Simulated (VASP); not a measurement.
# CrTeSe in VASP: notebook

Aim: see how the results for CrTeSe move with the level of theory and the settings. Levels: PBEsol, LDA. Tasks: relaxation of cell and atoms.

Everything below comes from runs of VASP 6.6.1. Logs are shortened: lines on timing, memory, paths and dates and some standing lists are left out, and cuts for length are marked.

**1. The cell of the first run**

The cell holds a slab with vacuum, 3 atoms: a = 3.351 Å, b = 3.351 Å, c = 30.753 Å, α = 90.00°, β = 90.00°, γ = 120.00°.

**2. Relaxation of cell and atoms, PBEsol**

File INCAR:

```
SYSTEM = CrTeSe
PREC     = Accurate       ! precision mode
ENCUT    = 600            ! plane-wave cutoff, eV
EDIFF    = 1E-6           ! SCF threshold, eV
ISMEAR   = -1             ! smearing method
SIGMA    = 0.02           ! smearing width, eV
LREAL    = .FALSE.        ! projectors in reciprocal space
LASPH    = .TRUE.         ! aspherical terms in the spheres
NELM     = 100            ! most SCF steps
ALGO     = Normal         ! electronic algorithm
ISIF     = 3              ! what is computed and relaxed
LWAVE    = .FALSE.        ! write WAVECAR
LCHARG   = .FALSE.        ! write CHGCAR
LDIPOL   = .TRUE.       
IDIPOL   = 3            
DIPOL    = 0.5 0.5 0.293
GGA      = PS             ! functional
IBRION   = 2              ! ionic algorithm
NSW      = 80             ! ionic steps
EDIFFG   = -0.005         ! ionic threshold
```

File KPOINTS:

```
Automatic mesh
0
G
  12 12 1
  0 0 0
```

File POSCAR:

```
CrTeSe
1.0
    3.3512119266      0.0000000000      0.0000000000
   -1.6756059633      2.9022346619      0.0000000000
    0.0000000000      0.0000000000     30.7528300408
Cr Se Te
1 1 1
Direct
    0.3333333333      0.6666666667      0.2955435602
    0.6666666667      0.3333333333      0.3444987368
    0.6666666667      0.3333333333      0.2379256807
```

Potentials or basis: VASP PAW PBE potentials, release 64 (Cr_pv, Se, Te).

Launch:

```console
cat potpaw_PBE.64/Cr_pv/POTCAR potpaw_PBE.64/Se/POTCAR potpaw_PBE.64/Te/POTCAR > POTCAR
mpirun -np 1 vasp_std > vasp.out
```

OUTCAR:

```text
SYSTEM = CrTeSe
   PREC = Accurate
   ENCUT = 600
   EDIFF = 1E-6
   ISMEAR = -1
   LREAL = .FALSE.
   LASPH = .TRUE.
   NELM = 100
   ISIF = 3
   GGA = PS
   IBRION = 2
   NSW = 80
   EDIFFG = -0.005

 ion  position               nearest neighbor table
   1  0.333  0.667  0.296-   2 2.45   2 2.45   2 2.45   3 2.62   3 2.62   3 2.62
   2  0.667  0.333  0.344-   1 2.45   1 2.45   1 2.45
   3  0.667  0.333  0.238-   1 2.62   1 2.62   1 2.62

  LATTYP: Found a hexagonal cell.
 ALAT       =     3.3512119266
 C/A-ratio  =     9.1766294446

  Lattice vectors:

 A1 = (   3.3512119266,   0.0000000000,   0.0000000000)
 A2 = (  -1.6756059633,   2.9022346619,   0.0000000000)
 A3 = (   0.0000000000,   0.0000000000,  30.7528300408)

Analysis of symmetry for initial positions (statically):
=====================================================================
 Subroutine PRICEL returns:
 Original cell was already a primitive cell.

 Routine SETGRP: Setting up the symmetry group for a
 hexagonal supercell.

 Subroutine GETGRP returns: Found  6 space group operations
 (whereof  6 operations were pure point group operations)
 out of a pool of 24 trial point group operations.

The static configuration has the point symmetry C_3v.

Analysis of symmetry for dynamics (positions and initial velocities):
=====================================================================
 Subroutine PRICEL returns:
 Original cell was already a primitive cell.

 Routine SETGRP: Setting up the symmetry group for a
 hexagonal supercell.

 Subroutine GETGRP returns: Found  6 space group operations
 (whereof  6 operations were pure point group operations)
 out of a pool of 24 trial point group operations.

The dynamic configuration has the point symmetry C_3v.

 Subroutine INISYM returns: Found  6 space group operations
 (whereof  6 operations are pure point group operations),
 and found     1 'primitive' translations

----------------------------------------------------------------------------------------

                                     Primitive cell

  volume of cell :     299.1021

  direct lattice vectors                    reciprocal lattice vectors
[... 92 lines left out ...]
   TEBEG  =    0.0;   TEEND  =   0.0 temperature during run
   PSTRESS=    0.0 pullay stress
   NELECT =      24.0000    total number of electrons
   NUPDOWN=      -1.0000    fix difference up-down
   EMIN   =  10.00;   EMAX   =-10.00  energy-range for DOS
   EFERMI =   0.00;   METHOD = LEGACY
   ISMEAR =    -1;   SIGMA  =   0.02  broadening in eV -4-tet -1-fermi 0-gaus
   EFERMI_NEDOS =   21; number of points for ismear=-14 and -15
   IALGO  =     38    algorithm
   IMIX   =      4    mixing-type and parameters
     AMIX     =   0.40;   BMIX     =  1.00
     AMIX_MAG =   1.60;   BMIX_MAG =  1.00
  volume/ion in A,a.u.               =      99.70       672.81
  Fermi-wavevector in a.u.,A,eV,Ry     =   0.706110  1.334354  6.783738  0.498591
  Thomas-Fermi vector in A             =   1.791802
   LORBIT       =      0    0 simple, 1 ext, 2 COOP (PROOUT), +10 PAW based schemes
   GGA     = PS    functional components
   LHFCALC =     F    Hartree Fock is set to
   AEXX    =    0.0000 exact exchange contribution
   IVDW    =     0    specifies the selected vdW correction
   LEPSILON=     F    determine dielectric tensor
   LRPA    =     F    only Hartree local field effects (RPA)
 conjugate gradient relaxation of ions
 non-spin polarized calculation
  energy-cutoff  :      600.00
  volume of cell :      299.10
 maximum number of plane-waves:     10083
 NGX is ok and might be reduce to    28
   NGX = 13   NGY = 13   NGZ =123

--------------------------------------- Ionic step        1  -------------------------------------------

 number of electron      23.9999998 magnetization

 Free energy of the ion-electron system (eV)
  ---------------------------------------------------
  ext. energy  EPLUGINS =         0.00000000
  ---------------------------------------------------
  free energy    TOTEN  =       -18.37653617 eV

  energy without entropy =      -18.37653616  energy(sigma->0) =      -18.37653617

------------------------ aborting loop because EDIFF is reached ----------------------------------------

  FORCE on cell =-STRESS in cart. coord.  units (eV):
  Direction    XX          YY          ZZ          XY          YZ          ZX
  --------------------------------------------------------------------------------------
  -------------------------------------------------------------------------------------
  Total       -1.6699450     -1.6699450     -1.2025390      0.0000000      0.0000000      0.0000000
  in kB       -8.9452654     -8.9452654     -6.4415482      0.0000000      0.0000000      0.0000000
  external PRESSURE =      -8.1106930 kB  Pullay stress =       0.0000000 kB
[... 283 lines left out ...]
--------------------------------------- Ionic step        9  -------------------------------------------

 number of electron      24.0000004 magnetization

 dipolmoment           0.000000      0.000000      0.040892 electrons x Angstroem

 Free energy of the ion-electron system (eV)
  ---------------------------------------------------
  ext. energy  EPLUGINS =         0.00000000
  ---------------------------------------------------
  free energy    TOTEN  =       -18.41128340 eV

  energy without entropy =      -18.41128340  energy(sigma->0) =      -18.41128340

 E-fermi :  -2.1764     XC(G=0):  -2.6594

 val. band max:       -2.5437361984   @ k =   0.3333   0.3333   0.0000
 cond. band min:      -1.8215484684   @ k =   0.3333   0.3333   0.0000
 fundamental gap:      0.7221877300
 Fermi energy:        -2.1763651069

 k-point     1 :       0.0000    0.0000    0.0000
  band No.  band energies     occupation
      1     -45.1941      2.00000
      2     -45.1160      2.00000
      3     -45.1160      2.00000
      4     -16.6832      2.00000
      5     -15.4881      2.00000
      6      -7.9595      2.00000
[... 340 lines left out ...]
      5     -12.6339      2.00000
      6      -7.3771      2.00000
[... 8 lines left out ...]
     15      -0.7348      0.00000
     16       0.7731      0.00000

------------------------ aborting loop because EDIFF is reached ----------------------------------------

 vacuum level on the upper side and lower side of the slab       (xc-potential included)         0.283        -0.491

  FORCE on cell =-STRESS in cart. coord.  units (eV):
  Direction    XX          YY          ZZ          XY          YZ          ZX
  --------------------------------------------------------------------------------------
  -------------------------------------------------------------------------------------
  Total        0.0113859      0.0113859     -0.0094464      0.0000000      0.0000000      0.0000000
  in kB        0.0635295      0.0635295     -0.0527076      0.0000000      0.0000000      0.0000000
  external PRESSURE =       0.0247838 kB  Pullay stress =       0.0000000 kB
[... 18 lines left out ...]
  FREE ENERGIE OF THE ION-ELECTRON SYSTEM (eV)
  ---------------------------------------------------
  free  energy   TOTEN  =       -18.4112834036 eV

  energy  without entropy=      -18.4112834031  energy(sigma->0) =      -18.41128340

 reached required accuracy - stopping structural energy minimisation

 vacuum level on the upper side and lower side of the slab         2.874         2.087
```

Wall time 31 min (1 thread of Oxide Virtual Turin-like, shared host); peak memory 0.56 GiB.

Results:

| Quantity | Value |
| --- | --- |
| Free energy | -18.4113 eV |
| Relaxed cell | a = 3.289 Å, b = 3.289 Å, c = 30.652 Å, α = 90.00°, β = 90.00°, γ = 120.00° |
| Space group after relaxing (to 0.1 Å) | P3m1 (No. 156) |
| Energy gained by relaxing | 11.6 meV/atom |
| Ionic steps | 9 |
| Band gap on the k mesh | 0.72 eV |

Forces on the atoms (eV/Å):
```
Cr   0.000  0.000  0.003
Se   0.000  0.000 -0.002
Te   0.000  0.000 -0.001
```

Step by step:
| step | energy change (eV) | largest force (eV/Å) | pressure (GPa) | volume (Å³) |
| --- | --- | --- | --- | --- |
| 1 | 0.0000 | 0.3656 | -0.81 | 299.10 |
| 2 | 0.0078 | 0.7935 | 1.02 | 277.78 |
| 3 | -0.0312 | 0.1534 | -0.02 | 288.70 |
| 4 | -0.0347 | 0.0258 | -0.01 | 287.35 |
| 5 | -0.0347 | 0.0313 | 0.00 | 287.22 |
| 6 | -0.0347 | 0.0323 | 0.00 | 287.19 |
| 7 | -0.0347 | 0.0091 | 0.00 | 287.12 |
| 8 | -0.0347 | 0.0016 | 0.01 | 287.14 |
| 9 | -0.0347 | 0.0029 | 0.00 | 287.15 |

Final structure:
```yaml
crystal:
  lattice:
    - [3.28894, 0.00000, 0.00000]
    - [-1.64447, 2.84831, 0.00000]
    - [0.00000, 0.00000, 30.65200]
  atoms:
    - { symbol: Cr, position: [0.33333, 0.66667, 0.29553] }
    - { symbol: Se, position: [0.66667, 0.33333, 0.34443] }
    - { symbol: Te, position: [0.66667, 0.33333, 0.23801] }
```

Caveat: the relaxation moved the vacuum too, so the length across it says nothing of the material; the PAW data sets were made with another functional, which shifts forces and pressure a little; spin-orbit coupling is left out, which moves the levels of the heavy elements. Spin polarisation is off, so any magnetic state and its effect on volume and gap are missing.

**3. Relaxation of cell and atoms, LDA**

File INCAR:

```
  ALGO = Normal
  DIPOL = 0.5 0.5 0.293
  EDIFF = 1E-6
  EDIFFG = -0.005
  ENCUT = 600
  IBRION = 2
  IDIPOL = 3
  ISIF = 3
  ISMEAR = -1
  LASPH = T
  LCHARG = F
  LDIPOL = T
  LREAL = F
  LWAVE = F
  NELM = 100
  NSW = 80
  PREC = Accurate
  SIGMA = 0.02
```

File KPOINTS:

```
k-points
0
Gamma
  12 12 1
```

POSCAR is that of step 2.

Potentials or basis: VASP PAW LDA potentials, release 64 (Cr_pv, Se, Te).

Launch:

```console
cat potpaw_LDA.64/Cr_pv/POTCAR potpaw_LDA.64/Se/POTCAR potpaw_LDA.64/Te/POTCAR > POTCAR
mpirun -np 1 vasp_std > vasp.out
```

Wall time 49 min (1 thread of Oxide Virtual Turin-like, shared host); peak memory 0.44 GiB.

The run converged. Its results:

```yaml
Free_energy: -19.3236 eV
Relaxed_cell: a = 3.261 Å, b = 3.261 Å, c = 30.510 Å, α = 90.00°, β = 90.00°, γ = 120.00°
Space_group_after_relaxing_to_0.1_Å: P3m1 (No. 156)
Energy_gained_by_relaxing: 27.9 meV/atom
Ionic_steps: 24
Largest_force_after_relaxing: 0.003 eV/Å
Band_gap_on_the_k_mesh: 0.75 eV
```

Forces on the atoms (eV/Å):
```
Cr   0.000  0.000 -0.003
Se   0.000  0.000  0.003
Te   0.000  0.000  0.000
```

Step by step:
| step | energy change (eV) | largest force (eV/Å) | pressure (GPa) | volume (Å³) |
| --- | --- | --- | --- | --- |
| 1 | 0.0000 | 0.6298 | -1.29 | 299.10 |
| 2 | 0.0401 | 1.4209 | 1.93 | 265.77 |
| 3 | -0.0771 | 0.1991 | -0.05 | 283.37 |
| 4 | -0.0771 | 0.2182 | -0.02 | 283.06 |
| 5 | -0.0837 | 0.0429 | 0.01 | 281.07 |
| 6 | -0.0838 | 0.0441 | 0.01 | 280.92 |
| 7 | -0.0838 | 0.0464 | 0.02 | 280.88 |
| 8 | -0.0838 | 0.0223 | -0.02 | 281.21 |
| 9 | -0.0838 | 0.0084 | -0.01 | 281.07 |
| 10 | -0.0838 | 0.0111 | -0.01 | 281.06 |
| 11 | -0.0838 | 0.0094 | -0.03 | 281.06 |
| 12 | -0.0838 | 0.0283 | 0.04 | 280.56 |
| 13 | -0.0838 | 0.0070 | 0.01 | 280.94 |
| 14 | -0.0838 | 0.0078 | 0.02 | 280.98 |
| 15 | -0.0838 | 0.0090 | 0.02 | 281.02 |
| 16 | -0.0838 | 0.0096 | 0.01 | 281.04 |
| 17 | -0.0838 | 0.0104 | -0.03 | 281.05 |
| 18 | -0.0838 | 0.0094 | 0.01 | 281.04 |
| 19 | -0.0838 | 0.0099 | -0.01 | 281.04 |
| 20 | -0.0838 | 0.0094 | 0.00 | 281.04 |
| 21 | -0.0838 | 0.0020 | 0.02 | 281.06 |
| 22 | -0.0838 | 0.0069 | -0.03 | 281.06 |
| 23 | -0.0838 | 0.0042 | -0.02 | 281.06 |
| 24 | -0.0838 | 0.0034 | 0.00 | 281.06 |

Final structure:
```
Cr Se Te
1.0
     3.26147    0.00000    0.00000
    -1.63073    2.82452    0.00000
     0.00000    0.00000   30.50956
Cr Se Te
1 1 1
Direct
  0.33333 0.66667 0.29553
  0.66667 0.33333 0.34432
  0.66667 0.33333 0.23812
```

Levels at points of the mesh, in eV from the valence-band top:
| k point | band 10 | band 11 | band 12 | band 13 | band 14 | band 15 |
| --- | --- | --- | --- | --- | --- | --- |
| (0.00, 0.00, 0.00) | -0.59 | -0.59 | -0.05 | 2.99 | 2.99 | 4.06 |
| (0.50, 0.00, 0.00) | -1.48 | -0.62 | -0.34 | 1.03 | 1.18 | 2.85 |

Caveat: the relaxation moved the vacuum too, so the length across it says nothing of the material; spin-orbit coupling is left out, which moves the levels of the heavy elements.
